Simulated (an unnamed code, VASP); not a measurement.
## CuI: VASP beside the unnamed code

```
Cu I
1.0
     0.00000    2.61428    2.61428
     2.61428    0.00000    2.61428
     2.61428    2.61428    0.00000
Cu I
1 1
Direct
  0.00000 0.00000 0.00000
  0.50000 0.50000 0.50000
```

Alike in both runs: task relaxation of cell and atoms; functional PBEsol; k mesh 13 × 13 × 13; occupations fermi-dirac, width 0.05 eV; no spin polarisation.

|  | VASP | unnamed code |
| --- | --- | --- |
| version | VASP 6.6.1 | unnamed code |
| potentials or method | VASP PAW PBE potentials, release 64 (Cu, I) | PAW with the unnamed code's default frozen-core files, scalar-relativistic |
| plane-wave cutoff (eV) | 600 | 420 |
| valence electrons in the cell | 18 | 36 |

|  | VASP | unnamed code | unnamed code less VASP |
| --- | --- | --- | --- |
| relaxed volume (Å³/atom) | 21.87 | 21.83 | -0.043 |
| relaxed length of the cell vector where the two differ most in proportion (Å) | 3.955 | 3.952 | -0.0026 |

VASP's potentials were made for PBE, not for PBEsol. VASP's potentials hold 18 valence electrons a cell and the unnamed code's 36, so a difference there can come from the potentials and not from the codes.

Neither program's run includes spin-orbit coupling. Noted on VASP's run: the volume moved by over 15 %.

Cost of the runs:

|  | VASP | unnamed code |
| --- | --- | --- |
| wall time | not given | 32 s |
| run on | 1 core | 1 thread |
| processor | Intel Xeon Platinum 8559C (Emerald Rapids) | Arm Neoverse V1 |
| launch command | `mpirun -np 1 vasp_std > vasp.out` | `dft run input.yaml --threads 1 --pin off --max-ram 2048MiB --backend cpu --events-out ev --progress --plain --runs-dir out` |

Each run was timed once on a host shared with other jobs, which can slow it. The unnamed code's time covers its whole relaxation, of 7 steps. The unnamed code was a development build.
